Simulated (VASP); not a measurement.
# TaS2 (r_r2.a) in VASP: single point with PBEsol+D4

Aim: the single point of TaS2 (r_r2.a) with PBEsol+D4.

Program: VASP 6.6.1. These are calculated values, not measurements. Logs are shortened: lines on timing, memory, paths and dates and some standing lists are left out, and cuts for length are marked.

## 1. The cell of the first run

The cell holds a slab with vacuum, 3 atoms: a = 3.238 Å, b = 3.238 Å, c = 24.520 Å, α = 90.00°, β = 90.00°, γ = 120.00°.

## 2. Single point, PBEsol+D4

Input file INCAR:

```
SYSTEM = TaS2
PREC     = Accurate       ! precision mode
ENCUT    = 400            ! plane-wave cutoff, eV
EDIFF    = 1E-6           ! SCF threshold, eV
ISMEAR   = 0              ! smearing method
SIGMA    = 0.04           ! smearing width, eV
LREAL    = .FALSE.        ! projectors in reciprocal space
LASPH    = .TRUE.         ! aspherical terms in the spheres
NELM     = 120            ! most SCF steps
ALGO     = Normal         ! electronic algorithm
ISIF     = 2              ! what is computed and relaxed
LWAVE    = .FALSE.        ! write WAVECAR
LCHARG   = .FALSE.        ! write CHGCAR
LDIPOL   = .TRUE.       
IDIPOL   = 3            
DIPOL    = 0.5 0.5 0.365
GGA      = PS             ! functional
IVDW     = 13             ! dispersion correction
NBANDS   = 18             ! bands
GGA_COMPAT= .FALSE.      
NELMDL   = -8
```

Input file KPOINTS:

```
Automatic mesh
0
G
  12 12 1
  0 0 0
```

Input file POSCAR:

```
TaS2
1.0
    3.2376259060      0.0000000000      0.0000000000
   -1.6188129530      2.8038662825      0.0000000000
    0.0000000000      0.0000000000     24.5200000000
S Ta
2 1
Direct
    0.6666666667      0.3333333333      0.3011965853
    0.6666666667      0.3333333333      0.4296545923
    0.3333333333      0.6666666667      0.3656248393
```

Potentials or basis: VASP PAW PBE potentials, release 64 (S, Ta_pv).

Command:

```bash
> cat potpaw_PBE.64/S/POTCAR potpaw_PBE.64/Ta_pv/POTCAR > POTCAR
> mpirun -np 1 vasp_std > vasp.out
```

OUTCAR:

```text
SYSTEM = TaS2
   PREC = Accurate
   ENCUT = 400
   EDIFF = 1E-6
   ISMEAR = 0
   LREAL = .FALSE.
   LASPH = .TRUE.
   NELM = 120
   ISIF = 2
   GGA = PS
   IVDW = 13
   NELMDL = -8

 ion  position               nearest neighbor table
   1  0.667  0.333  0.301-   3 2.45   3 2.45   3 2.45
   2  0.667  0.333  0.430-   3 2.44   3 2.44   3 2.44
   3  0.333  0.667  0.366-   2 2.44   2 2.44   2 2.44   1 2.45   1 2.45   1 2.45

  LATTYP: Found a hexagonal cell.
 ALAT       =     3.2376259060
 C/A-ratio  =     7.5734506431

  Lattice vectors:

 A1 = (   3.2376259060,   0.0000000000,   0.0000000000)
 A2 = (  -1.6188129530,   2.8038662825,   0.0000000000)
 A3 = (   0.0000000000,   0.0000000000,  24.5200000000)

Analysis of symmetry for initial positions (statically):
=====================================================================
 Subroutine PRICEL returns:
 Original cell was already a primitive cell.

 Routine SETGRP: Setting up the symmetry group for a
 hexagonal supercell.

 Subroutine GETGRP returns: Found  6 space group operations
 (whereof  6 operations were pure point group operations)
 out of a pool of 24 trial point group operations.

The static configuration has the point symmetry C_3v.

Analysis of symmetry for dynamics (positions and initial velocities):
=====================================================================
 Subroutine PRICEL returns:
 Original cell was already a primitive cell.

 Routine SETGRP: Setting up the symmetry group for a
 hexagonal supercell.

 Subroutine GETGRP returns: Found  6 space group operations
 (whereof  6 operations were pure point group operations)
 out of a pool of 24 trial point group operations.

The dynamic configuration has the point symmetry C_3v.

 Subroutine INISYM returns: Found  6 space group operations
 (whereof  6 operations are pure point group operations),
 and found     1 'primitive' translations

----------------------------------------------------------------------------------------

                                     Primitive cell

  volume of cell :     222.5894

  direct lattice vectors                    reciprocal lattice vectors
     3.237625906  0.000000000  0.000000000     0.308868297  0.178325194  0.000000000
[... 85 lines left out ...]
   NSW    =      0    number of steps for IOM
   IBRION =     -1    ionic relax: 0-MD 1-quasi-New 2-CG
   NFREE  =      0    steps in history (QN), initial steepest desc. (CG)
   ISIF   =      2    stress and relaxation
   ISYM   =      2    0-nonsym 1-usesym 2-fastsym
   POTIM  = 0.5000    time-step for ionic-motion
   TEBEG  =    0.0;   TEEND  =   0.0 temperature during run
   PSTRESS=    0.0 pullay stress
   NELECT =      23.0000    total number of electrons
   NUPDOWN=      -1.0000    fix difference up-down
   EMIN   =  10.00;   EMAX   =-10.00  energy-range for DOS
   EFERMI =   0.00;   METHOD = LEGACY
   ISMEAR =     0;   SIGMA  =   0.04  broadening in eV -4-tet -1-fermi 0-gaus
   EFERMI_NEDOS =   21; number of points for ismear=-14 and -15
   IALGO  =     38    algorithm
   IMIX   =      4    mixing-type and parameters
     AMIX     =   0.40;   BMIX     =  1.00
     AMIX_MAG =   1.60;   BMIX_MAG =  1.00
  volume/ion in A,a.u.               =      74.20       500.70
  Fermi-wavevector in a.u.,A,eV,Ry     =   0.768215  1.451715  8.029531  0.590154
  Thomas-Fermi vector in A             =   1.868939
   LORBIT       =      0    0 simple, 1 ext, 2 COOP (PROOUT), +10 PAW based schemes
   GGA     = PS    functional components
   LHFCALC =     F    Hartree Fock is set to
   AEXX    =    0.0000 exact exchange contribution
   IVDW    =    13    specifies the selected vdW correction
   LEPSILON=     F    determine dielectric tensor
   LRPA    =     F    only Hartree local field effects (RPA)
 non-spin polarized calculation
 Gauss-broadening in eV      SIGMA  =   0.04
  energy-cutoff  :      400.00
  volume of cell :      222.59
 maximum number of plane-waves:      4069
 NGX is ok and might be reduce to    24
   NGX = 11   NGY = 11   NGZ = 79

 dipolmoment           0.000000      0.000000      0.000312 electrons x Angstroem

 number of electron      23.0000003 magnetization

 dipolmoment           0.000000      0.000000     -0.001179 electrons x Angstroem

 Free energy of the ion-electron system (eV)
  ---------------------------------------------------
  ext. energy  EPLUGINS =         0.00000000
  ---------------------------------------------------
  free energy    TOTEN  =       -24.56158934 eV

  energy without entropy =      -24.55966383  energy(sigma->0) =      -24.56062659

 E-fermi :  -3.2261     XC(G=0):  -3.0903

 val. band max:       -3.2481726305   @ k =   0.2500   0.0000   0.0000
 cond. band min:      -3.0938357523   @ k =   0.3333   0.1667   0.0000
 fundamental gap:      0.1543368782
 Fermi energy:        -3.2260867285

 k-point     1 :       0.0000    0.0000    0.0000
  band No.  band energies     occupation
      1     -37.4623      2.00000
      2     -37.2754      2.00000
      3     -37.2754      2.00000
      4     -17.4068      2.00000
      5     -15.7776      2.00000
      6      -9.0271      2.00000
[... 376 lines left out ...]
      5     -15.0173      2.00000
      6      -8.3756      2.00000
[... 10 lines left out ...]
     17       3.9655      0.00000
     18       4.3996      0.00000

------------------------ aborting loop because EDIFF is reached ----------------------------------------

 vacuum level on the upper side and lower side of the slab       (xc-potential included)        -0.020         0.003

  DFT-D4 for vdW energy calculation

  Edisp (eV):   -0.38004

  FORCE on cell =-STRESS in cart. coord.  units (eV):
  Direction    XX          YY          ZZ          XY          YZ          ZX
  --------------------------------------------------------------------------------------
  -------------------------------------------------------------------------------------
  Total       1.51297     1.51297     0.04198     0.00000     0.00000    -0.00000
  in kB      10.89020    10.89020     0.30218     0.00000     0.00000    -0.00000
  external pressure =        7.36 kB  Pullay stress =        0.00 kB

 VOLUME and BASIS-vectors are now :
 -----------------------------------------------------------------------------
  energy-cutoff  :      400.00
  volume of cell :      222.59
      direct lattice vectors                 reciprocal lattice vectors
     3.237625906  0.000000000  0.000000000     0.308868297  0.178325194  0.000000000
    -1.618812953  2.803866283  0.000000000     0.000000000  0.356650389  0.000000000
     0.000000000  0.000000000 24.520000000     0.000000000  0.000000000  0.040783034

 POSITION                                       TOTAL-FORCE (eV/Angst)
 -----------------------------------------------------------------------------------
      1.61881      0.93462      7.38534        -0.000000     -0.000000      0.042390
      1.61881      0.93462     10.53513        -0.000000      0.000000      0.082266
     -0.00000      1.86924      8.96512         0.000000     -0.000000     -0.124656
 -----------------------------------------------------------------------------------
    total drift:                               -0.000000      0.000000     -0.000374

  FREE ENERGIE OF THE ION-ELECTRON SYSTEM (eV)
  ---------------------------------------------------
  free  energy   TOTEN  =       -24.9416335493 eV

  energy  without entropy=      -24.9397080354  energy(sigma->0) =      -24.94067079

 vacuum level on the upper side and lower side of the slab         2.653         2.693
```

OSZICAR:

```text
N       E                     dE             d eps       ncg     rms          rms(c)
DAV:   1     0.123283496233E+03    0.12328E+03   -0.93744E+03   836   0.771E+02
DAV:   2    -0.138590491795E+02   -0.13714E+03   -0.13469E+03   918   0.191E+02
DAV:   3    -0.257406555765E+02   -0.11882E+02   -0.11816E+02   962   0.564E+01
[... 18 lines left out ...]
DAV:  22    -0.245615748236E+02   -0.35632E-04   -0.12994E-06   704   0.413E-03    0.173E-03
DAV:  23    -0.245615828485E+02   -0.80248E-05   -0.16946E-07   768   0.158E-03    0.883E-04
DAV:  24    -0.245615859587E+02   -0.31102E-05   -0.66343E-08   682   0.112E-03    0.350E-04
DAV:  25    -0.245615889977E+02   -0.30390E-05   -0.93259E-08   714   0.916E-04    0.180E-04
DAV:  26    -0.245615893423E+02   -0.34462E-06   -0.45828E-09   484   0.247E-04
   1 F= -.24941634E+02 E0= -.24940671E+02  d E =-.192551E-02
```

stdout:

```text
POSCAR found type information on POSCAR S Ta
 POSCAR found :  2 types and       3 ions
 scaLAPACK will be used
 -----------------------------------------------------------------------------
|                                                                             |
|                                                                             |
|     You enforced a specific xc type in the INCAR file but a different       |
|     I HOPE YOU KNOW WHAT YOU ARE DOING!                                     |
|                                                                             |
 -----------------------------------------------------------------------------

 LDA part: xc-table for (Slater+PW92), standard interpolation
 POSCAR, INCAR and KPOINTS ok, starting setup
 FFT: planning ... GRIDC
 FFT: planning ... GRID_SOFT
 FFT: planning ... GRID
 WAVECAR not read
 entering main loop
```

It took 2.4 min on 1 thread of Intel Xeon 8259CL, shared host; peak memory 0.29 GiB.

What came out:

```yaml
Free_energy: -24.9416 eV
Largest_force: 0.125 eV/Å
Dispersion_energy_per_atom: -0.127 eV
```

Forces on the atoms (eV/Å):
```
S    0.000  0.000  0.042
S    0.000  0.000  0.082
Ta   0.000  0.000 -0.125
```

Levels at points of the mesh, in eV from the Fermi level:
```csv
k point,band 7,band 8,band 9,band 10,band 11,band 12,band 13,band 14,band 15,band 16
"(0.00, 0.00, 0.00)",-2.21,-2.21,-1.68,-1.00,-1.00,0.89,3.59,3.59,3.64,3.64
"(0.50, 0.00, 0.00)",-4.58,-3.85,-2.79,-1.64,-0.94,-0.26,4.15,4.45,4.66,5.62
```

Caveat: the PAW data sets were made with another functional, which shifts forces and pressure a little; spin-orbit coupling is left out, which moves the levels of the heavy elements.
